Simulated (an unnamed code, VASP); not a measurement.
## One calculation of MgSe, two programs

INCAR

```
ALGO = Normal ; EDIFF = 1E-6
ENCUT = 600 ; GGA = PS
GGA_COMPAT = False ; ISIF = 2
ISMEAR = 0 ; LASPH = True
LCHARG = False ; LREAL = False
LWAVE = False ; NBANDS = 16
NELM = 120 ; PREC = Accurate
SIGMA = 0.1
```

The input KPOINTS:

```
k-points
0
Gamma
  4 4 4
```

POSCAR

```
MgSe
1.0
    4.1001421225      0.0000000000      0.0000000000
    0.0000000000      5.7984765973      0.0000000000
    0.0000000000      0.0000000000      4.3200966864
Mg Se
2 2
Direct
    0.0000000000      0.0000000000      0.0000000000
    0.5000000000      0.5000000000      0.5000000000
    0.0000000000      0.2500000000      0.5000000000
    0.5000000000      0.7500000000      0.0000000000
```

Input for the unnamed code:

```yaml
crystal:
  lattice:
    - [4.1001421225, 0.0, 0.0]
    - [0.0, 5.7984765973, 0.0]
    - [0.0, 0.0, 4.3200966864]
  atoms:
    - { symbol: Mg, position: [0.0, 0.0, 0.0] }
    - { symbol: Mg, position: [0.5, 0.5, 0.5] }
    - { symbol: Se, position: [0.0, 0.25, 0.5] }
    - { symbol: Se, position: [0.5, 0.75, 0.0] }
basis:
  ecutwfc: 420
kpoints:
  mp_grid: { grid: [4, 4, 4] }
hamiltonian:
  xc: pbesol
  pseudopotentials: { kind: paw }
scf:
  occupations: { method: gaussian, width: 0.1 }
output:
  forces: true
  stress: true
  eigenvalues: true
```

Alike in both runs: task single point; functional PBEsol; k mesh 4 × 4 × 4; occupations gaussian, width 0.1 eV; no spin polarisation.

|  | VASP | unnamed code |
| --- | --- | --- |
| version | VASP 6.6.1 | unnamed code |
| potentials or method | VASP PAW PBE potentials, release 64 (Mg, Se), cutoff 600 eV | scalar-relativistic, plane waves, PAW |
| valence electrons in the cell | 16 | 52 |

```tsv
	VASP	unnamed code	unnamed code less VASP
gap on the k mesh at the Fermi level (eV)	2.52	2.51	-0.003
least direct gap on the mesh (eV)	2.52	2.51	-0.003
pressure (GPa)	1.1	1.1	-0.01
traceless stress, the component that is largest in VASP (GPa)	-2.48	-2.46	+0.019
rms of the force components (eV/Å)	0.192	0.191	-0.0015
```

VASP's potentials were made for PBE, not for PBEsol. Atom by atom the forces differ by 0.002 eV/Å (rms over components). VASP's potentials hold 16 valence electrons a cell and the unnamed code's 52, so a difference there can come from the potentials and not from the codes.

Cost of the runs:

|  | unnamed code | VASP |
| --- | --- | --- |
| wall time | 1.9 s | not given |
| run on | 4 threads | 1 core |
| processor | Arm Neoverse V1 | Intel Xeon 8259CL |
| launch command | `dft run input.yaml --threads 4 --pin off --max-ram 10240MiB --backend cpu --events-out ev --progress --plain --runs-dir out` | `mpirun -np 1 vasp_std > vasp.out` |

Each run was timed once on a shared host, so it is rough. A time includes anything else that the run computed. The unnamed code was a development build.
